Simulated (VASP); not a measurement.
# BeTe (F-43m) in VASP: further runs

The runs below take BeTe through single point, relaxation of cell and atoms, with PBE.

Everything below comes from runs of VASP 6.6.1. Logs are shortened: lines on timing, memory, paths and dates and some standing lists are left out, and cuts for length are marked.

### 1 The cell of the first run

The structure is cubic, space group F-43m (No. 216). Conventional cell: a = 5.456 Å, b = 5.456 Å, c = 5.456 Å, α = 90.00°, β = 90.00°, γ = 90.00°. Be (site symmetry -43m) has 4 Te at 2.36 Å within 3.1 Å. Within 3.1 Å of Te (site symmetry -43m) lie 4 Be at 2.36 Å.

### 2 Single point, PBE

INCAR

```
SYSTEM = BeTe
PREC = Accurate
ENCUT = 520
EDIFF = 1E-6
ISMEAR = 0
SIGMA = 0.1
LREAL = .FALSE.
LASPH = .TRUE.
NELM = 60
ALGO = Normal
ISIF = 2
LWAVE = .FALSE.
LCHARG = .FALSE.
GGA = PE
NBANDS = 11
```

KPOINTS

```
Automatic mesh
0
G
  6 6 6
  0 0 0
```

POSCAR

```
BeTe
1.0
    0.0000000000      2.7281335890      2.7281335890
    2.7281335890      0.0000000000      2.7281335890
    2.7281335890      2.7281335890      0.0000000000
Be Te
1 1
Direct
    0.0000000000      0.0000000000      0.0000000000
    0.2500000000      0.2500000000      0.2500000000
```

Potentials or basis: VASP PAW PBE potentials, release 64 (Be, Te).

Started as:

```
> cat potpaw_PBE.64/Be/POTCAR potpaw_PBE.64/Te/POTCAR > POTCAR
> mpirun -np 1 vasp_std > vasp.out
```

OUTCAR:

```text
SYSTEM = BeTe
   PREC = Accurate
   ENCUT = 520
   EDIFF = 1E-6
   ISMEAR = 0
   LREAL = .FALSE.
   LASPH = .TRUE.
   NELM = 60
   ISIF = 2
   GGA = PE

 ion  position               nearest neighbor table
   1  0.000  0.000  0.000-   2 2.36   2 2.36   2 2.36   2 2.36
   2  0.250  0.250  0.250-   1 2.36   1 2.36   1 2.36   1 2.36

  LATTYP: Found a face centered cubic cell.
 ALAT       =     5.4562671780

  Lattice vectors:

 A1 = (   0.0000000000,   2.7281335890,   2.7281335890)
 A2 = (   2.7281335890,   0.0000000000,   2.7281335890)
 A3 = (   2.7281335890,   2.7281335890,   0.0000000000)

Analysis of symmetry for initial positions (statically):
=====================================================================
 Subroutine PRICEL returns:
 Original cell was already a primitive cell.

 Routine SETGRP: Setting up the symmetry group for a
 face centered cubic supercell.

 Subroutine GETGRP returns: Found 24 space group operations
 (whereof 24 operations were pure point group operations)
 out of a pool of 48 trial point group operations.

The static configuration has the point symmetry T_d .

Analysis of symmetry for dynamics (positions and initial velocities):
=====================================================================
 Subroutine PRICEL returns:
 Original cell was already a primitive cell.

 Routine SETGRP: Setting up the symmetry group for a
 face centered cubic supercell.

 Subroutine GETGRP returns: Found 24 space group operations
 (whereof 24 operations were pure point group operations)
 out of a pool of 48 trial point group operations.

The dynamic configuration has the point symmetry T_d .

 Subroutine INISYM returns: Found 24 space group operations
 (whereof 24 operations are pure point group operations),
 and found     1 'primitive' translations

----------------------------------------------------------------------------------------

                                     Primitive cell

  volume of cell :      40.6094

  direct lattice vectors                    reciprocal lattice vectors
     0.000000000  2.728133589  2.728133589    -0.183275483  0.183275483  0.183275483
     2.728133589  0.000000000  2.728133589     0.183275483 -0.183275483  0.183275483
     2.728133589  2.728133589  0.000000000     0.183275483  0.183275483 -0.183275483

  length of vectors
     3.858163522  3.858163522  3.858163522     0.317442448  0.317442448  0.317442448

[... 78 lines left out ...]
   ISYM   =      2    0-nonsym 1-usesym 2-fastsym
   POTIM  = 0.5000    time-step for ionic-motion
   TEBEG  =    0.0;   TEEND  =   0.0 temperature during run
   PSTRESS=    0.0 pullay stress
   NELECT =       8.0000    total number of electrons
   NUPDOWN=      -1.0000    fix difference up-down
   EMIN   =  10.00;   EMAX   =-10.00  energy-range for DOS
   EFERMI =   0.00;   METHOD = LEGACY
   ISMEAR =     0;   SIGMA  =   0.10  broadening in eV -4-tet -1-fermi 0-gaus
   EFERMI_NEDOS =   21; number of points for ismear=-14 and -15
   IALGO  =     38    algorithm
   IMIX   =      4    mixing-type and parameters
     AMIX     =   0.40;   BMIX     =  1.00
     AMIX_MAG =   1.60;   BMIX_MAG =  1.00
  volume/ion in A,a.u.               =      20.30       137.02
  Fermi-wavevector in a.u.,A,eV,Ry     =   0.952568  1.800092 12.345726  0.907385
  Thomas-Fermi vector in A             =   2.081143
   LORBIT       =      0    0 simple, 1 ext, 2 COOP (PROOUT), +10 PAW based schemes
   GGA     = PE    functional components
   LHFCALC =     F    Hartree Fock is set to
   AEXX    =    0.0000 exact exchange contribution
   IVDW    =     0    specifies the selected vdW correction
   LEPSILON=     F    determine dielectric tensor
   LRPA    =     F    only Hartree local field effects (RPA)
 non-spin polarized calculation
 Gauss-broadening in eV      SIGMA  =   0.10
  energy-cutoff  :      520.00
  volume of cell :       40.61
 maximum number of plane-waves:      1113
 NGX is ok and might be reduce to    30
   NGX = 15   NGY = 15   NGZ = 15

 number of electron       8.0000000 magnetization

 Free energy of the ion-electron system (eV)
  ---------------------------------------------------
  ext. energy  EPLUGINS =         0.00000000
  ---------------------------------------------------
  free energy    TOTEN  =        -7.50403476 eV

  energy without entropy =       -7.50403476  energy(sigma->0) =       -7.50403476

 E-fermi :   6.6620     XC(G=0):  -9.4437

 val. band max:        6.2192740874   @ k =   0.0000   0.0000   0.0000
 cond. band min:       7.9387508603   @ k =   0.5000   0.5000   0.0000
 fundamental gap:      1.7194767730
 Fermi energy:         6.6619619636

 k-point     1 :       0.0000    0.0000    0.0000
  band No.  band energies     occupation
      1      -6.7488      2.00000
      2       6.2193      2.00000
      3       6.2193      2.00000
      4       6.2193      2.00000
      5       9.7327      0.00000
      6       9.7327      0.00000
      7       9.7327      0.00000
      8      10.7650      0.00000
      9      14.6610      0.00000
     10      16.6603      0.00000
     11      16.6603      0.00000
[... 197 lines left out ...]
 k-point    16 :      -0.3333    0.5000    0.1667
  band No.  band energies     occupation
      1      -4.5218      2.00000
      2       0.9500      2.00000
      3       2.3600      2.00000
      4       2.6687      2.00000
      5       9.8730      0.00000
      6      10.4473      0.00000
      7      13.8738      0.00000
      8      14.1697      0.00000
      9      17.6245      0.00000
     10      18.7395      0.00000
     11      19.5073      0.00000

------------------------ aborting loop because EDIFF is reached ----------------------------------------

  FORCE on cell =-STRESS in cart. coord.  units (eV):
  Direction    XX          YY          ZZ          XY          YZ          ZX
  --------------------------------------------------------------------------------------
  -------------------------------------------------------------------------------------
  Total        2.0735540      2.0735540      2.0735540      0.0000000      0.0000000     -0.0000000
  in kB       81.8086150     81.8086150     81.8086150      0.0000000      0.0000000     -0.0000000
  external PRESSURE =      81.8086150 kB  Pullay stress =       0.0000000 kB

 VOLUME and BASIS-vectors are now :
 -----------------------------------------------------------------------------
  energy-cutoff  :      520.00
  volume of cell :       40.61
      direct lattice vectors                 reciprocal lattice vectors
     0.000000000  2.728133589  2.728133589    -0.183275483  0.183275483  0.183275483
     2.728133589  0.000000000  2.728133589     0.183275483 -0.183275483  0.183275483
     2.728133589  2.728133589  0.000000000     0.183275483  0.183275483 -0.183275483

 POSITION                                       TOTAL-FORCE (eV/Angst)
 -----------------------------------------------------------------------------------
      0.00000      0.00000      0.00000        -0.000000     -0.000000     -0.000000
      1.36407      1.36407      1.36407         0.000000      0.000000      0.000000
 -----------------------------------------------------------------------------------
    total drift:                                0.000000      0.000000      0.000000

  FREE ENERGIE OF THE ION-ELECTRON SYSTEM (eV)
  ---------------------------------------------------
  free  energy   TOTEN  =        -7.5040347613 eV

  energy  without entropy=       -7.5040347613  energy(sigma->0) =       -7.50403476
```

OSZICAR:

```text
N       E                     dE             d eps       ncg     rms          rms(c)
DAV:   1     0.187748628457E+02    0.18775E+02   -0.35011E+03   352   0.594E+02
DAV:   2    -0.671201456876E+01   -0.25487E+02   -0.24388E+02   456   0.977E+01
DAV:   3    -0.771425729618E+01   -0.10022E+01   -0.10003E+01   463   0.193E+01
DAV:   4    -0.772379283101E+01   -0.95355E-02   -0.95344E-02   417   0.221E+00
DAV:   5    -0.772399056552E+01   -0.19773E-03   -0.19773E-03   470   0.305E-01    0.477E+00
DAV:   6    -0.755095520240E+01    0.17304E+00   -0.21867E-01   423   0.198E+00    0.282E+00
DAV:   7    -0.750336384320E+01    0.47591E-01   -0.14950E-01   426   0.172E+00    0.638E-01
DAV:   8    -0.750371284844E+01   -0.34901E-03   -0.81962E-03   397   0.540E-01    0.102E-01
DAV:   9    -0.750397058605E+01   -0.25774E-03   -0.42097E-04   429   0.121E-01    0.404E-02
DAV:  10    -0.750403419636E+01   -0.63610E-04   -0.85248E-05   393   0.485E-02    0.191E-02
DAV:  11    -0.750403476128E+01   -0.56492E-06   -0.29487E-06   460   0.946E-03
   1 F= -.75040348E+01 E0= -.75040348E+01  d E =-.241608E-11
```

Wall time 7.1 s (1 thread of Intel Xeon Platinum 8488C (Sapphire Rapids), shared host); peak memory 0.16 GiB.

What came out:

- Free energy: -7.5040 eV
- Pressure: 8.2 GPa
- Band gap on the k mesh: 1.72 eV, indirect (least direct gap 3.51 eV)

Levels at points of the mesh, in eV from the valence-band top:
| k point | band 2 | band 3 | band 4 | band 5 | band 6 | band 7 |
| --- | --- | --- | --- | --- | --- | --- |
| (0.00, 0.00, 0.00) | 0.00 | 0.00 | 0.00 | 3.51 | 3.51 | 3.51 |
| (0.50, 0.00, 0.00) | -6.18 | -1.30 | -1.30 | 3.34 | 4.53 | 4.53 |
| (0.50, 0.50, 0.00) | -5.65 | -3.02 | -3.02 | 1.72 | 2.51 | 10.32 |

Caveat: spin-orbit coupling is left out, which moves the levels of the heavy elements. A k mesh can miss the band edges.

### 3 Single point, PBE

This run uses another cell than the first one, of 22.71 Å³/atom, 1.118 times its volume.

INCAR

```
SYSTEM = BeTe
PREC = Accurate ; ENCUT = 520
EDIFF = 1E-6 ; ISMEAR = 0
SIGMA = 0.02 ; LREAL = .False.
LASPH = .True. ; NELM = 100
ALGO = Normal ; ISIF = 2
LWAVE = .False. ; LCHARG = .False.
GGA = PE ; NBANDS = 11
```

KPOINTS

```
regular mesh
0
Gamma
  8 8 8
  0 0 0
```

POSCAR

```
BeTe
1.0
    0.0000000000      2.8317614015      2.8317614015
    2.8317614015      0.0000000000      2.8317614015
    2.8317614015      2.8317614015      0.0000000000
Be Te
1 1
Direct
    0.0000000000      0.0000000000      0.0000000000
    0.2500000000      0.2500000000      0.2500000000
```

Potentials or basis: VASP PAW PBE potentials, release 64 (Be, Te).

Started as:

```
> cat potpaw_PBE.64/Be/POTCAR potpaw_PBE.64/Te/POTCAR > POTCAR
> mpirun -np 1 vasp_std > vasp.out
```

OUTCAR:

```text
SYSTEM = BeTe
   PREC = Accurate
   ENCUT = 520
   EDIFF = 1E-6
   ISMEAR = 0
   LREAL = .False.
   LASPH = .True.
   NELM = 100
   ISIF = 2
   GGA = PE

 ion  position               nearest neighbor table
   1  0.000  0.000  0.000-   2 2.45   2 2.45   2 2.45   2 2.45
   2  0.250  0.250  0.250-   1 2.45   1 2.45   1 2.45   1 2.45

  LATTYP: Found a face centered cubic cell.
 ALAT       =     5.6635228030

  Lattice vectors:

 A1 = (   0.0000000000,   2.8317614015,   2.8317614015)
 A2 = (   2.8317614015,   0.0000000000,   2.8317614015)
 A3 = (   2.8317614015,   2.8317614015,   0.0000000000)
[... 513 lines left out ...]
      7      11.5246      0.00000
      8      12.6069      0.00000
      9      13.3854      0.00000
     10      16.4284      0.00000
     11      16.7666      0.00000

 [... further k-points ...]
[... 5 lines left out ...]
  --------------------------------------------------------------------------------------
  -------------------------------------------------------------------------------------
  Total        0.0415441      0.0415441      0.0415441     -0.0000000     -0.0000000      0.0000000
  in kB        1.4656137      1.4656137      1.4656137     -0.0000000     -0.0000000      0.0000000
  external PRESSURE =       1.4656137 kB  Pullay stress =       0.0000000 kB

 VOLUME and BASIS-vectors are now :
 -----------------------------------------------------------------------------
  energy-cutoff  :      520.00
  volume of cell :       45.42
      direct lattice vectors                 reciprocal lattice vectors
     0.000000000  2.831761402  2.831761402    -0.176568548  0.176568548  0.176568548
     2.831761402  0.000000000  2.831761402     0.176568548 -0.176568548  0.176568548
     2.831761402  2.831761402  0.000000000     0.176568548  0.176568548 -0.176568548

 POSITION                                       TOTAL-FORCE (eV/Angst)
 -----------------------------------------------------------------------------------
      0.00000      0.00000      0.00000         0.000000     -0.000000      0.000000
      1.41588      1.41588      1.41588        -0.000000      0.000000     -0.000000
 -----------------------------------------------------------------------------------
    total drift:                                0.000000      0.000000      0.000000

  FREE ENERGIE OF THE ION-ELECTRON SYSTEM (eV)
  ---------------------------------------------------
  free  energy   TOTEN  =        -7.6244568981 eV

  energy  without entropy=       -7.6244568981  energy(sigma->0) =       -7.62445690
```

OSZICAR:

```text
N       E                     dE             d eps       ncg     rms          rms(c)
DAV:   1     0.200830469589E+02    0.20083E+02   -0.32706E+03   638   0.587E+02
DAV:   2    -0.650306308296E+01   -0.26586E+02   -0.25157E+02   842   0.917E+01
DAV:   3    -0.773207240549E+01   -0.12290E+01   -0.12265E+01   830   0.205E+01
DAV:   4    -0.774489280754E+01   -0.12820E-01   -0.12819E-01   789   0.246E+00
DAV:   5    -0.774514373209E+01   -0.25092E-03   -0.25092E-03   809   0.322E-01    0.402E+00
DAV:   6    -0.765176281121E+01    0.93381E-01   -0.10873E-01   751   0.132E+00    0.242E+00
DAV:   7    -0.762342741403E+01    0.28335E-01   -0.94912E-02   740   0.135E+00    0.454E-01
DAV:   8    -0.762414238423E+01   -0.71497E-03   -0.58712E-03   710   0.439E-01    0.748E-02
DAV:   9    -0.762438746715E+01   -0.24508E-03   -0.31666E-04   791   0.105E-01    0.299E-02
DAV:  10    -0.762445221509E+01   -0.64748E-04   -0.79748E-05   696   0.460E-02    0.149E-02
DAV:  11    -0.762445458075E+01   -0.23657E-05   -0.25368E-06   843   0.940E-03    0.985E-03
DAV:  12    -0.762445682850E+01   -0.22477E-05   -0.48380E-06   683   0.125E-02    0.541E-03
DAV:  13    -0.762445689813E+01   -0.69629E-07   -0.29405E-08   497   0.127E-03
   1 F= -.76244569E+01 E0= -.76244569E+01  d E =-.359188E-20
```

Wall time 11 s (1 thread of Intel Xeon Platinum 8488C (Sapphire Rapids), shared host); peak memory 0.17 GiB.

Results:

- Free energy: -7.6245 eV
- Pressure: 0.1 GPa
- Band gap on the k mesh: 2.01 eV, indirect (least direct gap 3.62 eV)

Caveat: spin-orbit coupling is left out, which moves the levels of the heavy elements. A k mesh can miss the band edges.

### 4 Relaxation of cell and atoms, PBE

INCAR

```
PREC     = Accurate       # precision mode
ENCUT    = 600            # plane-wave cutoff, eV
EDIFF    = 1E-6           # SCF threshold, eV
ISMEAR   = 0              # smearing method
SIGMA    = 0.02           # smearing width, eV
LREAL    = F              # projectors in reciprocal space
LASPH    = T              # aspherical terms in the spheres
NELM     = 80             # most SCF steps
ALGO     = Normal         # electronic algorithm
ISIF     = 3              # what is computed and relaxed
LWAVE    = F              # write WAVECAR
LCHARG   = F              # write CHGCAR
GGA      = PE             # functional
IBRION   = 2              # ionic algorithm
NSW      = 80             # ionic steps
EDIFFG   = -0.01          # ionic threshold
```

KPOINTS

```
Automatic mesh
0
Gamma
  8 8 8
```

POSCAR

```
BeTe
1.0
    0.0000000000      2.7281335890      2.7281335890
    2.7281335890      0.0000000000      2.7281335890
    2.7281335890      2.7281335890      0.0000000000
Be Te
1 1
Direct
    0.0000000000      0.0000000000      0.0000000000
    0.2500000000      0.2500000000      0.2500000000
```

Potentials or basis: VASP PAW PBE potentials, release 64 (Be, Te).

Started as:

```
> cat potpaw_PBE.64/Be/POTCAR potpaw_PBE.64/Te/POTCAR > POTCAR
> mpirun -np 1 vasp_std > vasp.out
```

OUTCAR:

```text
PREC = Accurate
   ENCUT = 600
   EDIFF = 1E-6
   ISMEAR = 0
   LREAL = F
   LASPH = T
   NELM = 80
   ISIF = 3
   GGA = PE
   IBRION = 2
   NSW = 80
   EDIFFG = -0.01

 ion  position               nearest neighbor table
   1  0.000  0.000  0.000-   2 2.36   2 2.36   2 2.36   2 2.36
   2  0.250  0.250  0.250-   1 2.36   1 2.36   1 2.36   1 2.36

  LATTYP: Found a face centered cubic cell.
 ALAT       =     5.4562671780

  Lattice vectors:

 A1 = (   0.0000000000,   2.7281335890,   2.7281335890)
 A2 = (   2.7281335890,   0.0000000000,   2.7281335890)
 A3 = (   2.7281335890,   2.7281335890,   0.0000000000)

Analysis of symmetry for initial positions (statically):
=====================================================================
 Subroutine PRICEL returns:
 Original cell was already a primitive cell.

[... 251 lines left out ...]

 E-fermi :   4.9712     XC(G=0):  -8.9817

 val. band max:        4.8891550168   @ k =   0.0000   0.0000   0.0000
 cond. band min:       6.9080914839   @ k =   0.5000   0.5000   0.0000
 fundamental gap:      2.0189364670
 Fermi energy:         4.9711502334

 k-point     1 :       0.0000    0.0000    0.0000
  band No.  band energies     occupation
      1      -7.2862      2.00000
      2       4.8892      2.00000
      3       4.8892      2.00000
      4       4.8892      2.00000
      5       8.5139      0.00000
      6       8.5139      0.00000
      7       8.5139      0.00000
      8       8.5750      0.00000
[... 243 lines left out ...]
 k-point    24 :      -0.3750    0.2500    0.1250
  band No.  band energies     occupation
      1      -5.7562      2.00000
      2      -0.1228      2.00000
      3       2.0599      2.00000
      4       3.0379      2.00000
      5       9.0702      0.00000
      6       9.2787      0.00000
      7      11.4973      0.00000
      8      12.5792      0.00000

 [... further k-points ...]
[... 5 lines left out ...]
  --------------------------------------------------------------------------------------
  -------------------------------------------------------------------------------------
  Total        0.0092953      0.0092953      0.0092953      0.0000000     -0.0000000      0.0000000
  in kB        0.3272915      0.3272915      0.3272915      0.0000000     -0.0000000      0.0000000
  external PRESSURE =       0.3272915 kB  Pullay stress =       0.0000000 kB
[... 17 lines left out ...]
  FREE ENERGIE OF THE ION-ELECTRON SYSTEM (eV)
  ---------------------------------------------------
  free  energy   TOTEN  =        -7.6243898871 eV

  energy  without entropy=       -7.6243898871  energy(sigma->0) =       -7.62438989

 reached required accuracy - stopping structural energy minimisation
```

Wall time 16 s (1 thread of Intel Xeon Platinum 8488C (Sapphire Rapids), shared host); peak memory 0.19 GiB.

Results:

* Free energy: -7.6244 eV
* Relaxed volume: 22.75 Å³/atom
* Relaxed cell: a = 4.007 Å, b = 4.007 Å, c = 4.007 Å, α = 60.00°, β = 60.00°, γ = 60.00°
* Space group after relaxing (to 0.05 Å): F-43m (No. 216)
* Energy gained by relaxing: 56.7 meV/atom
* Ionic steps: 3
* Pressure after relaxing: 0.0 GPa
* Band gap on the k mesh: 2.02 eV, indirect (least direct gap 3.62 eV)

The path:
```
step  energy change (eV)  largest force (eV/Å)  pressure (GPa)  volume (Å³)
   1              0.0000                0.0000            8.12        40.61
   2             -0.1058                0.0000           -1.64        46.96
   3             -0.1133                0.0000            0.03        45.50
```

Final structure:
```
Be Te
1.0
     0.00000    2.83359    2.83359
     2.83359    0.00000    2.83359
     2.83359    2.83359    0.00000
Be Te
1 1
Direct
  0.00000 0.00000 0.00000
  0.25000 0.25000 0.25000
```

Levels at points of the mesh, in eV from the valence-band top:
```tsv
k point	band 2	band 3	band 4	band 5	band 6	band 7
(0.00, 0.00, 0.00)	0.00	0.00	0.00	3.62	3.62	3.62
(0.50, 0.00, 0.00)	-5.42	-1.10	-1.10	3.03	4.60	4.60
(0.50, 0.50, 0.00)	-5.02	-2.58	-2.58	2.02	2.69	9.59
```

Caveat: spin-orbit coupling is left out, which moves the levels of the heavy elements. A k mesh can miss the band edges.

### 5 Summary

| task | cell | k mesh | cutoff (eV) | smearing | gap on the mesh (eV) | pressure (GPa) |
| --- | --- | --- | --- | --- | --- | --- |
| single point | a = 3.858 Å, angles 60.0°, 2 atoms | 6 × 6 × 6 | 520 | gaussian 0.1 eV | 1.72 | 8.2 |
| single point | a = 4.005 Å, angles 60.0°, 2 atoms | 8 × 8 × 8 | 520 | gaussian 0.02 eV | 2.01 | 0.1 |
| relaxation of cell and atoms | relaxed from a = 3.858 Å, angles 60.0°, 2 atoms | 8 × 8 × 8 | 600 | gaussian 0.02 eV | 2.02 | 0.0 |

Alike in all rows: level PBE; potentials or basis VASP PAW PBE potentials, release 64 (Be, Te); no spin polarisation.

Caveats: spin-orbit coupling is left out, which moves the levels of the heavy elements.

Absolute energies hang on the potentials; compare differences alone.
